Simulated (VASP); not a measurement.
# NaSrI3 (P4/mmm) in VASP: single point with r2SCAN

Aim: the single point of NaSrI3 with r2SCAN.

Program: VASP 6.6.1. These are calculated values, not measurements. Logs are shortened: lines on timing, memory, paths and dates and some standing lists are left out, and cuts for length are marked.

## (1) The cell of the first run

Symmetry: P4/mmm, No. 123, tetragonal system. Conventional cell: a = 6.398 Å, b = 6.398 Å, c = 6.654 Å, α = 90.00°, β = 90.00°, γ = 90.00°. Sr (site symmetry 4/mmm) has 6 I at 3.20 to 3.33 Å within 4.2 Å. I (site symmetry mmm) has 2 Sr at 3.20 Å within 4.2 Å. Within 4.7 Å of I (site symmetry 4/mmm) lie 2 Sr at 3.33 Å and 4 Na at 4.52 Å and 8 I at 4.62 Å.

## (2) Single point, r2SCAN (uniaxial x strain +4.0%)

Contents of POSCAR:

```
NaSrI3
1.0
    6.6535963080      0.0000000000      0.0000000000
    0.0000000000      6.3976887577      0.0000000000
    0.0000000000      0.0000000000      6.3976887577
Na Sr I
1 1 3
Direct
    0.0000000000      0.0000000000      0.0000000000
    0.5000000000      0.5000000000      0.5000000000
    0.5000000000      0.5000000000      0.0000000000
    0.5000000000      0.0000000000      0.5000000000
    0.0000000000      0.5000000000      0.5000000000
```

Contents of INCAR.step1:

```
SYSTEM = NaSrI3
ALGO = Normal ; EDIFF = 1E-4
ENCUT = 520 ; GGA = PE
ISMEAR = 0 ; LASPH = .True.
LCHARG = .False. ; LREAL = .False.
LWAVE = .True. ; NBANDS = 27
NELM = 80 ; PREC = Accurate
SIGMA = 0.01
```

Contents of INCAR.step2:

```
SYSTEM = NaSrI3
ALGO = Normal ; EDIFF = 1E-6
ENCUT = 520 ; ISIF = 2
ISMEAR = 0 ; ISTART = 1
LASPH = .True. ; LCHARG = .False.
LMIXTAU = .True. ; LREAL = .False.
LWAVE = .False. ; METAGGA = R2SCAN
NBANDS = 27 ; NELM = 80
PREC = Accurate ; SIGMA = 0.01
```

Contents of KPOINTS:

```
k-points
0
Gamma
  4 4 4
  0 0 0
```

Potentials or basis: VASP PAW PBE potentials, release 64 (Na_pv, Sr_sv, I).

Run with:

```
cat potpaw_PBE.64/Na_pv/POTCAR potpaw_PBE.64/Sr_sv/POTCAR potpaw_PBE.64/I/POTCAR > POTCAR
cp INCAR.step1 INCAR
mpirun -np 1 vasp_std > vasp.out
cp INCAR.step2 INCAR
mpirun -np 1 vasp_std > vasp.out
```

OUTCAR:

```text
SYSTEM = NaSrI3
   EDIFF = 1E-6
   ENCUT = 520
   ISIF = 2
   ISMEAR = 0
   ISTART = 1
   LASPH = .True.
   LREAL = .False.
   METAGGA = R2SCAN
   NELM = 80
   PREC = Accurate

 ion  position               nearest neighbor table
   1  0.000  0.000  0.000-
   2  0.500  0.500  0.500-   3 3.20   4 3.20   3 3.20   4 3.20   5 3.33   5 3.33
   3  0.500  0.500  0.000-   2 3.20   2 3.20
   4  0.500  0.000  0.500-   2 3.20   2 3.20
   5  0.000  0.500  0.500-   2 3.33   2 3.33

  LATTYP: Found a simple tetragonal cell.
 ALAT       =     6.3976887577
 C/A-ratio  =     1.0400000000

  Lattice vectors:

 A1 = (   0.0000000000,   6.3976887577,   0.0000000000)
 A2 = (   0.0000000000,   0.0000000000,   6.3976887577)
 A3 = (   6.6535963080,   0.0000000000,   0.0000000000)

Analysis of symmetry for initial positions (statically):
=====================================================================
 Subroutine PRICEL returns:
 Original cell was already a primitive cell.

 Routine SETGRP: Setting up the symmetry group for a
 simple tetragonal supercell.

 Subroutine GETGRP returns: Found 16 space group operations
 (whereof 16 operations were pure point group operations)
 out of a pool of 16 trial point group operations.

The static configuration has the point symmetry D_4h.

Analysis of symmetry for dynamics (positions and initial velocities):
=====================================================================
 Subroutine PRICEL returns:
 Original cell was already a primitive cell.

 Routine SETGRP: Setting up the symmetry group for a
 simple tetragonal supercell.

 Subroutine GETGRP returns: Found 16 space group operations
 (whereof 16 operations were pure point group operations)
 out of a pool of 16 trial point group operations.

The dynamic configuration has the point symmetry D_4h.

 Subroutine INISYM returns: Found 16 space group operations
 (whereof 16 operations are pure point group operations),
 and found     1 'primitive' translations

----------------------------------------------------------------------------------------

                                     Primitive cell

  volume of cell :     272.3345

  direct lattice vectors                    reciprocal lattice vectors
     6.653596308  0.000000000  0.000000000     0.150294661  0.000000000  0.000000000
     0.000000000  6.397688758  0.000000000     0.000000000  0.156306447  0.000000000
     0.000000000  0.000000000  6.397688758     0.000000000  0.000000000  0.156306447

  length of vectors
     6.653596308  6.397688758  6.397688758     0.150294661  0.156306447  0.156306447

  position of ions in fractional coordinates (direct lattice)
     0.000000000  0.000000000  0.000000000
     0.500000000  0.500000000  0.500000000
     0.500000000  0.500000000  0.000000000
     0.500000000  0.000000000  0.500000000
     0.000000000  0.500000000  0.500000000

  ion indices of the primitive-cell ions
   primitive index   ion index
                 1           1
                 2           2
                 3           3
                 4           4
                 5           5

----------------------------------------------------------------------------------------

 KPOINTS: k-points

Automatic generation of k-mesh.
 Grid dimensions read from file:
 generate k-points for:    4    4    4

 Generating k-lattice:

  Cartesian coordinates                     Fractional coordinates (reciprocal lattice)
     0.037573665  0.000000000  0.000000000     0.250000000  0.000000000  0.000000000
     0.000000000  0.039076612  0.000000000     0.000000000  0.250000000  0.000000000
     0.000000000  0.000000000  0.039076612     0.000000000  0.000000000  0.250000000

  Length of vectors
     0.037573665  0.039076612  0.039076612

  Shift w.r.t. Gamma in fractional coordinates (k-lattice)
     0.000000000  0.000000000  0.000000000

 Subroutine IBZKPT returns following result:
 ===========================================

 Found     18 irreducible k-points:

 Following reciprocal coordinates:
            Coordinates               Weight
  0.000000  0.000000  0.000000      1.000000
  0.250000  0.000000  0.000000      2.000000
  0.500000  0.000000  0.000000      1.000000
  0.000000  0.250000  0.000000      4.000000
  0.250000  0.250000  0.000000      8.000000
  0.500000  0.250000  0.000000      4.000000
[... 10 lines left out ...]
  0.250000  0.500000  0.500000      2.000000
  0.500000  0.500000  0.500000      1.000000
   k-points           NKPTS =     18   k-points in BZ     NKDIM =     18   number of bands    NBANDS=     27
   number of dos      NEDOS =    301   number of ions     NIONS =      5
   total plane-waves  NPLWV = 115200
   dimension x,y,z NGX =    50 NGY =   48 NGZ =   48
   dimension x,y,z NGXF=   100 NGYF=   96 NGZF=   96
   ions per type =               1   1   3
   NGX,Y,Z   is equivalent  to a cutoff of  12.49, 12.47, 12.47 a.u.
   NGXF,Y,Z  is equivalent  to a cutoff of  24.99, 24.95, 24.95 a.u.
 SYSTEM =  NaSrI3
   PREC   = accura    normal or accurate (medium, high low for compatibility)
   ISTART =      1    job   : 0-new  1-cont  2-samecut
   ICHARG =      0    charge: 1-file 2-atom 10-const
   ISPIN  =      1    spin polarized calculation?
   LNONCOLLINEAR =      F non collinear calculations
   LSORBIT =      F    spin-orbit coupling
   LASPH  =      T    aspherical Exc in radial PAW
   ENCUT  =  520.0 eV  38.22 Ry    6.18 a.u.  12.37 11.90 11.90*2*pi/ulx,y,z
   NELM   =     80;   NELMIN=  2; NELMDL=  0     # of ELM steps
   EDIFF  = 0.1E-05   stopping-criterion for ELM
   LREAL  =      F    real-space projection
   EDIFFG = 0.1E-04   stopping-criterion for IOM
   NSW    =      0    number of steps for IOM
   IBRION =     -1    ionic relax: 0-MD 1-quasi-New 2-CG
   NFREE  =      0    steps in history (QN), initial steepest desc. (CG)
   ISIF   =      2    stress and relaxation
   ISYM   =      2    0-nonsym 1-usesym 2-fastsym
   POTIM  = 0.5000    time-step for ionic-motion
   TEBEG  =    0.0;   TEEND  =   0.0 temperature during run
   PSTRESS=    0.0 pullay stress
   NELECT =      38.0000    total number of electrons
   NUPDOWN=      -1.0000    fix difference up-down
   EMIN   =  10.00;   EMAX   =-10.00  energy-range for DOS
   EFERMI =   0.00;   METHOD = LEGACY
   ISMEAR =     0;   SIGMA  =   0.01  broadening in eV -4-tet -1-fermi 0-gaus
   EFERMI_NEDOS =   21; number of points for ismear=-14 and -15
   IALGO  =     38    algorithm
   IMIX   =      4    mixing-type and parameters
     AMIX     =   0.40;   BMIX     =  1.00
     AMIX_MAG =   1.60;   BMIX_MAG =  1.00
  volume/ion in A,a.u.               =      54.47       367.56
  Fermi-wavevector in a.u.,A,eV,Ry     =   0.849119  1.604602  9.809839  0.721003
  Thomas-Fermi vector in A             =   1.964890
   LORBIT       =      0    0 simple, 1 ext, 2 COOP (PROOUT), +10 PAW based schemes
   METAGGA = R2SCAN    functional components
   LHFCALC =     F    Hartree Fock is set to
   AEXX    =    0.0000 exact exchange contribution
   IVDW    =     0    specifies the selected vdW correction
   LEPSILON=     F    determine dielectric tensor
   LRPA    =     F    only Hartree local field effects (RPA)
 non-spin polarized calculation
 Gauss-broadening in eV      SIGMA  =   0.01
  energy-cutoff  :      520.00
  volume of cell :      272.33
 maximum number of plane-waves:      7368
 NGX is ok and might be reduce to    50

 number of electron      37.9999986 magnetization

 Free energy of the ion-electron system (eV)
  ---------------------------------------------------
  ext. energy  EPLUGINS =         0.00000000
  ---------------------------------------------------
  free energy    TOTEN  =       -99.90955277 eV

  energy without entropy =      -99.90955277  energy(sigma->0) =      -99.90955277

 E-fermi :  -0.5872     XC(G=0):  -6.6492

 val. band max:       -0.6946015989   @ k =   0.5000   0.5000   0.5000
 cond. band min:       2.3639216518   @ k =   0.0000   0.0000   0.0000
 fundamental gap:      3.0585232507
 Fermi energy:        -0.5871852921

 k-point     1 :       0.0000    0.0000    0.0000
  band No.  band energies     occupation
      1     -35.9877      2.00000
      2     -26.4448      2.00000
      3     -26.4436      2.00000
      4     -26.4436      2.00000
      5     -17.4050      2.00000
      6     -17.4050      2.00000
[... 19 lines left out ...]
     26       5.5442      0.00000
     27       5.5790      0.00000

 k-point     2 :       0.2500    0.0000    0.0000
  band No.  band energies     occupation
      1     -35.9877      2.00000
      2     -26.4448      2.00000
      3     -26.4436      2.00000
      4     -26.4436      2.00000
      5     -17.4049      2.00000
      6     -17.4049      2.00000
[... 19 lines left out ...]
     26       5.5496      0.00000
     27       6.1245      0.00000

 k-point     3 :       0.5000    0.0000    0.0000
  band No.  band energies     occupation
      1     -35.9877      2.00000
      2     -26.4448      2.00000
      3     -26.4436      2.00000
      4     -26.4436      2.00000
      5     -17.4090      2.00000
      6     -17.4048      2.00000
[... 19 lines left out ...]
     26       5.5532      0.00000
     27       6.3324      0.00000

 k-point     4 :       0.0000    0.2500    0.0000
  band No.  band energies     occupation
      1     -35.9877      2.00000
      2     -26.4448      2.00000
      3     -26.4436      2.00000
      4     -26.4436      2.00000
      5     -17.4186      2.00000
      6     -17.4048      2.00000
[... 19 lines left out ...]
     26       5.5082      0.00000
     27       6.1305      0.00000
[... 336 lines left out ...]
      4     -26.4436      2.00000
      5     -17.4317      2.00000
      6     -17.4317      2.00000
[... 19 lines left out ...]
     26       5.3210      0.00000
     27       6.0661      0.00000

 k-point    17 :       0.2500    0.5000    0.5000
  band No.  band energies     occupation
      1     -35.9877      2.00000
      2     -26.4448      2.00000
      3     -26.4436      2.00000
      4     -26.4436      2.00000
      5     -17.4316      2.00000
      6     -17.4316      2.00000
[... 19 lines left out ...]
     26       5.9123      0.00000
     27       6.1448      0.00000

 k-point    18 :       0.5000    0.5000    0.5000
  band No.  band energies     occupation
      1     -35.9877      2.00000
      2     -26.4448      2.00000
      3     -26.4436      2.00000
      4     -26.4436      2.00000
      5     -17.4314      2.00000
      6     -17.4314      2.00000
[... 19 lines left out ...]
     26       6.0124      0.00000
     27       6.4293      0.00000

------------------------ aborting loop because EDIFF is reached ----------------------------------------

  FORCE on cell =-STRESS in cart. coord.  units (eV):
  Direction    XX          YY          ZZ          XY          YZ          ZX
  --------------------------------------------------------------------------------------
  -------------------------------------------------------------------------------------
  Total       -1.8269803     -0.2288386     -0.2288386      0.0000000      0.0000000      0.0000000
  in kB      -10.7483496     -1.3462856     -1.3462856      0.0000000      0.0000000      0.0000000
  external PRESSURE =      -4.4803069 kB  Pullay stress =       0.0000000 kB

 VOLUME and BASIS-vectors are now :
 -----------------------------------------------------------------------------
  energy-cutoff  :      520.00
  volume of cell :      272.33
      direct lattice vectors                 reciprocal lattice vectors
     6.653596308  0.000000000  0.000000000     0.150294661  0.000000000  0.000000000
     0.000000000  6.397688758  0.000000000     0.000000000  0.156306447  0.000000000
     0.000000000  0.000000000  6.397688758     0.000000000  0.000000000  0.156306447

 POSITION                                       TOTAL-FORCE (eV/Angst)
 -----------------------------------------------------------------------------------
      0.00000      0.00000      0.00000         0.000000      0.000000      0.000000
      3.32680      3.19884      3.19884         0.000000      0.000000      0.000000
      3.32680      3.19884      0.00000         0.000000      0.000000      0.000000
      3.32680      0.00000      3.19884         0.000000      0.000000      0.000000
      0.00000      3.19884      3.19884         0.000000      0.000000      0.000000
 -----------------------------------------------------------------------------------
    total drift:                                0.000000     -0.000000      0.000000

  FREE ENERGIE OF THE ION-ELECTRON SYSTEM (eV)
  ---------------------------------------------------
  free  energy   TOTEN  =       -99.9095527685 eV

  energy  without entropy=      -99.9095527685  energy(sigma->0) =      -99.90955277
```

Run time: 4.1 min. Hardware: 1 thread of AMD EPYC 9R45 (Zen 5), shared host; peak memory 0.42 GiB.

What came out:

| Property | Result |
| --- | --- |
| Free energy | -99.9096 eV |
| Pressure | -0.4 GPa |
| Band gap on the k mesh | 3.06 eV (least direct gap 3.38 eV) |

Stress tensor (GPa, compression positive):
```
-1.07  0.00  0.00
 0.00 -0.13  0.00
 0.00  0.00 -0.13
```

Levels at points of the mesh, in eV from the valence-band top:
```
           k point  band 17  band 18  band 19  band 20  band 21  band 22
(0.00, 0.00, 0.00)    -0.33    -0.32    -0.32     3.06     4.67     4.69
(0.50, 0.00, 0.00)    -0.62    -0.37    -0.37     4.06     4.74     5.00
(0.00, 0.50, 0.00)    -0.62    -0.40    -0.40     4.18     4.80     4.91
(0.50, 0.50, 0.00)    -0.82    -0.75    -0.08     4.26     5.77     5.86
(0.00, 0.50, 0.50)    -0.78    -0.78     0.00     4.20     5.80     5.84
(0.50, 0.50, 0.50)    -0.07    -0.07     0.00     3.53     6.26     6.32
```

Caveat: the cell differs from its parent crystal (uniaxial x strain +4.0%); the PAW data sets were made with another functional, which shifts forces and pressure a little; spin-orbit coupling is left out, which moves the levels of the heavy elements. A k mesh can miss the band edges.
